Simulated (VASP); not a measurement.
# PtSe2 in VASP: phonons with PBE+D3(BJ)

Aim: the phonons of PtSe2 with PBE+D3(BJ).

Everything below comes from runs of VASP 6.6.1. Logs are shortened: lines on timing, memory, paths and dates and some standing lists are left out, and cuts for length are marked.

## 1. The cell of the first run

The cell holds a slab with vacuum, 3 atoms: a = 3.707 Å, b = 3.707 Å, c = 31.122 Å, α = 90.00°, β = 90.00°, γ = 120.00°.

## 2. Phonons, PBE+D3(BJ)

File INCAR:

```
PREC = Accurate
ENCUT = 500
EDIFF = 1E-8
ISMEAR = 0
SIGMA = 0.01
LREAL = F
LASPH = T
NELM = 120
ALGO = Normal
ISIF = 2
LWAVE = F
LCHARG = F
LDIPOL = T
IDIPOL = 3
DIPOL = 0.5 0.5 0.500
GGA = PE
IVDW = 12
NBANDS = 18
IBRION = 6
NFREE = 2
POTIM = 0.015
NSW = 1
GGA_COMPAT = F
NELMDL = -8
```

File KPOINTS:

```
regular mesh
0
Gamma
  9 9 1
```

File POSCAR:

```
PtSe2
1.0
    3.7069017943      0.0000000000      0.0000000000
   -1.8534508971      3.2102711232      0.0000000000
    0.0000000000      0.0000000000     31.1215005226
Se Pt
2 1
Direct
    0.6666666667      0.3333333333      0.4574342089
    0.3333333333      0.6666666667      0.5425657911
    0.0000000000      0.0000000000      0.5000000000
```

Potentials or basis: VASP PAW PBE potentials, release 64 (Se, Pt).

The run is started by

```console
$ cat potpaw_PBE.64/Se/POTCAR potpaw_PBE.64/Pt/POTCAR > POTCAR
$ mpirun -np 1 vasp_std > vasp.out
```

OUTCAR:

```text
PREC = Accurate
   ENCUT = 500
   EDIFF = 1E-8
   ISMEAR = 0
   LREAL = F
   LASPH = T
   NELM = 120
   ISIF = 2
   GGA = PE
   IVDW = 12
   IBRION = 6
   NFREE = 2
   POTIM = 0.015
   NSW = 1
   NELMDL = -8
 IVDW          = 12

 ion  position               nearest neighbor table
   1  0.667  0.333  0.457-   3 2.52   3 2.52   3 2.52
   2  0.333  0.667  0.543-   3 2.52   3 2.52   3 2.52
   3  0.000  0.000  0.500-   1 2.52   2 2.52   2 2.52   1 2.52   1 2.52   2 2.52

  LATTYP: Found a hexagonal cell.
 ALAT       =     3.7069017943
 C/A-ratio  =     8.3955557092

  Lattice vectors:

 A1 = (   3.7069017943,   0.0000000000,   0.0000000000)
 A2 = (  -1.8534508971,   3.2102711232,   0.0000000000)
 A3 = (   0.0000000000,   0.0000000000,  31.1215005226)

Analysis of symmetry for initial positions (statically):
=====================================================================
 Subroutine PRICEL returns:
 Original cell was already a primitive cell.

 Routine SETGRP: Setting up the symmetry group for a
 hexagonal supercell.

 Subroutine GETGRP returns: Found 12 space group operations
 (whereof 12 operations were pure point group operations)
 out of a pool of 24 trial point group operations.

The static configuration has the point symmetry D_3d.

Analysis of symmetry for dynamics (positions and initial velocities):
=====================================================================
 Subroutine PRICEL returns:
 Original cell was already a primitive cell.

 Routine SETGRP: Setting up the symmetry group for a
 hexagonal supercell.

 Subroutine GETGRP returns: Found 12 space group operations
 (whereof 12 operations were pure point group operations)
 out of a pool of 24 trial point group operations.

The dynamic configuration has the point symmetry D_3d.

 Subroutine INISYM returns: Found 12 space group operations
 (whereof 12 operations are pure point group operations),
 and found     1 'primitive' translations

----------------------------------------------------------------------------------------

                                     Primitive cell

  volume of cell :     370.3508

  direct lattice vectors                    reciprocal lattice vectors
     3.706901794  0.000000000  0.000000000     0.269767060  0.155750085  0.000000000
    -1.853450897  3.210271123  0.000000000     0.000000000  0.311500170  0.000000000
     0.000000000  0.000000000 31.121500523     0.000000000  0.000000000  0.032132127

  length of vectors
     3.706901794  3.706901794 31.121500523     0.311500170  0.311500170  0.032132127

  position of ions in fractional coordinates (direct lattice)
     0.666666667  0.333333333  0.457434209
     0.333333333  0.666666667  0.542565791
     0.000000000  0.000000000  0.500000000

  ion indices of the primitive-cell ions
   primitive index   ion index
                 1           1
                 2           2
                 3           3

----------------------------------------------------------------------------------------

 KPOINTS: regular mesh

Automatic generation of k-mesh.
 Grid dimensions read from file:
 generate k-points for:    9    9    1

 Generating k-lattice:

  Cartesian coordinates                     Fractional coordinates (reciprocal lattice)
     0.029974118  0.017305565  0.000000000     0.111111111 -0.000000000  0.000000000
     0.000000000  0.034611130  0.000000000     0.000000000  0.111111111  0.000000000
     0.000000000  0.000000000  0.032132127     0.000000000  0.000000000  1.000000000

  Length of vectors
     0.034611130  0.034611130  0.032132127

  Shift w.r.t. Gamma in fractional coordinates (k-lattice)
     0.000000000  0.000000000  0.000000000

 Subroutine IBZKPT returns following result:
[... 37 lines left out ...]
   LREAL  =      F    real-space projection
   EDIFFG = 0.1E-06   stopping-criterion for IOM
   NSW    =     73    number of steps for IOM
   IBRION =      6    ionic relax: 0-MD 1-quasi-New 2-CG
   NFREE  =      2    steps in history (QN), initial steepest desc. (CG)
   ISIF   =      2    stress and relaxation
   ISYM   =      2    0-nonsym 1-usesym 2-fastsym
   POTIM  = 0.0150    time-step for ionic-motion
   TEBEG  =    0.0;   TEEND  =   0.0 temperature during run
   PSTRESS=    0.0 pullay stress
   NELECT =      22.0000    total number of electrons
   NUPDOWN=      -1.0000    fix difference up-down
   EMIN   =  10.00;   EMAX   =-10.00  energy-range for DOS
   EFERMI =   0.00;   METHOD = LEGACY
   ISMEAR =     0;   SIGMA  =   0.01  broadening in eV -4-tet -1-fermi 0-gaus
   EFERMI_NEDOS =   21; number of points for ismear=-14 and -15
   IALGO  =     38    algorithm
   IMIX   =      4    mixing-type and parameters
     AMIX     =   0.40;   BMIX     =  1.00
     AMIX_MAG =   1.60;   BMIX_MAG =  1.00
  volume/ion in A,a.u.               =     123.45       833.08
  Fermi-wavevector in a.u.,A,eV,Ry     =   0.638770  1.207101  5.551549  0.408027
  Thomas-Fermi vector in A             =   1.704222
   LORBIT       =      0    0 simple, 1 ext, 2 COOP (PROOUT), +10 PAW based schemes
   GGA     = PE    functional components
   LHFCALC =     F    Hartree Fock is set to
   AEXX    =    0.0000 exact exchange contribution
   IVDW    =    12    specifies the selected vdW correction
   LEPSILON=     F    determine dielectric tensor
   LRPA    =     F    only Hartree local field effects (RPA)
 finite differences with symmetry
 non-spin polarized calculation
 Gauss-broadening in eV      SIGMA  =   0.01
  energy-cutoff  :      500.00
  volume of cell :      370.35
 maximum number of plane-waves:      9438
 NGX is ok and might be reduce to    28
   NGX = 13   NGY = 13   NGZ =113

--------------------------------------- Ionic step        1  -------------------------------------------

 number of electron      21.9999997 magnetization

 Free energy of the ion-electron system (eV)
  ---------------------------------------------------
  ext. energy  EPLUGINS =         0.00000000
  ---------------------------------------------------
  free energy    TOTEN  =       -14.28737261 eV

  energy without entropy =      -14.28737261  energy(sigma->0) =      -14.28737261

------------------------ aborting loop because EDIFF is reached ----------------------------------------

 Edisp (eV)   -0.89582

 E8    (eV) :    -0.4116
[... 313 lines left out ...]
  FREE ENERGIE OF THE ION-ELECTRON SYSTEM (eV)
  ---------------------------------------------------
  free  energy   TOTEN  =       -15.1813518955 eV

  energy  without entropy=      -15.1813518955  energy(sigma->0) =      -15.18135190

 dipolmoment           0.000000      0.000000      0.000024 electrons x Angstroem

--------------------------------------- Ionic step        9  -------------------------------------------

 number of electron      21.9999998 magnetization

 dipolmoment           0.000000      0.000000     -0.000070 electrons x Angstroem

 Free energy of the ion-electron system (eV)
  ---------------------------------------------------
  ext. energy  EPLUGINS =         0.00000000
  ---------------------------------------------------
  free energy    TOTEN  =       -14.28553752 eV

  energy without entropy =      -14.28553752  energy(sigma->0) =      -14.28553752

 E-fermi :  -3.7170     XC(G=0):  -2.1722

 val. band max:       -3.8295874912   @ k =   0.0000   0.0000   0.0000
 cond. band min:      -2.4787408174   @ k =   0.2222   0.0000   0.0000
 fundamental gap:      1.3508466737
 Fermi energy:        -3.7169751274

 k-point     1 :       0.0000    0.0000    0.0000
  band No.  band energies     occupation
      1     -17.8757      2.00000
      2     -16.1106      2.00000
      3      -8.9823      2.00000
      4      -8.9247      2.00000
      5      -8.9247      2.00000
      6      -6.7111      2.00000
[... 241 lines left out ...]
     17       4.9450      0.00000
     18       5.1794      0.00000

------------------------ aborting loop because EDIFF is reached ----------------------------------------

 vacuum level on the upper side and lower side of the slab       (xc-potential included)        -0.018        -0.021

 Edisp (eV)   -0.89581

 E8    (eV) :    -0.4116

  FORCE on cell =-STRESS in cart. coord.  units (eV):
  Direction    XX          YY          ZZ          XY          YZ          ZX
  --------------------------------------------------------------------------------------
  -------------------------------------------------------------------------------------
  Total      -0.01897    -0.01897    -0.01871    -0.00000     0.00000     0.00000
  in kB      -0.08208    -0.08208    -0.08096    -0.00000     0.00000     0.00000
  external pressure =       -0.08 kB  Pullay stress =        0.00 kB
[... 18 lines left out ...]
  FREE ENERGIE OF THE ION-ELECTRON SYSTEM (eV)
  ---------------------------------------------------
  free  energy   TOTEN  =       -15.1813519042 eV

  energy  without entropy=      -15.1813519042  energy(sigma->0) =      -15.18135190

 INTERNAL STRAIN TENSORS FROM DISPLACED ATOMS
 ============================================

 INTERNAL STRAIN TENSOR FOR ION    1 for displacements in x,y,z  (eV/Angst):
          X           Y           Z          XY          YZ          ZX
  --------------------------------------------------------------------------------
  x    -0.00000     0.00000    -0.00000    -6.18321     0.00000    11.51432
  y    -6.18321     6.18321     0.00000     0.00000    11.51431     0.00000
  z    12.25630    12.25630    15.55548     0.00000     0.00000     0.00000

 INTERNAL STRAIN TENSOR FOR ION    3 for displacements in x,y,z  (eV/Angst):
          X           Y           Z          XY          YZ          ZX
  --------------------------------------------------------------------------------
  x     0.00000     0.00000     0.00000     0.00000     0.00000     0.00000
  y     0.00000     0.00000     0.00000     0.00000     0.00000     0.00000
  z     0.00000     0.00000     0.00000     0.00000     0.00000     0.00000

 Eigenvectors and eigenvalues of the dynamical matrix
 ----------------------------------------------------

   1 f  =    6.767007 THz    42.518362 2PiTHz  225.723070 cm-1    27.986081 meV
             X         Y         Z           dx          dy          dz
      1.853451  1.070090 14.236039    -0.000000   -0.000000    0.525622
     -0.000000  2.140181 16.885462    -0.000000   -0.000000    0.525622
      0.000000  0.000000 15.560750    -0.000000    0.000000   -0.668911
[... 43 lines left out ...]
   9 f/i=    0.000794 THz     0.004987 2PiTHz    0.026477 cm-1     0.003283 meV
             X         Y         Z           dx          dy          dz
      1.853451  1.070090 14.236039     0.404920    0.244504    0.000000
     -0.000000  2.140181 16.885462     0.404920    0.244504    0.000000
      0.000000  0.000000 15.560750     0.636308    0.384224    0.000000

 ELASTIC MODULI CONTR FROM IONIC RELAXATION (kBar)
 Direction    XX          YY          ZZ          XY          YZ          ZX
 --------------------------------------------------------------------------------
 XX        -148.8151    -72.6908   -140.5658     -0.0000     70.8789      0.0000
 YY         -72.6908   -148.8151   -140.5658     -0.0000    -70.8789     -0.0000
 ZZ        -140.5658   -140.5658   -178.4037     -0.0000     -0.0000     -0.0000
 XY          -0.0000     -0.0000     -0.0000    -38.0622     -0.0000     70.8790
 YZ          70.8789    -70.8789     -0.0000     -0.0000   -131.9899     -0.0000
 ZX           0.0000     -0.0000     -0.0000     70.8790     -0.0000   -131.9902
 --------------------------------------------------------------------------------

 vacuum level on the upper side and lower side of the slab         1.804         1.803
```

It took 12 min on 1 thread of Intel Xeon 6975P-C (Granite Rapids), shared host; peak memory 0.66 GiB.

What came out:

```yaml
Highest_phonon_frequency_at_Γ_LO-TO_splitting_left_out: 226 cm⁻¹
Dispersion_energy_per_atom: -0.299 eV
```

Phonon frequencies in cm⁻¹ (negative: imaginary):
```csv
q point,frequencies
"(0.000, 0.000, 0.000)",0 0 0 173 173 201 221 221 226
```

Caveat: spin-orbit coupling is left out, which moves the levels of the heavy elements.
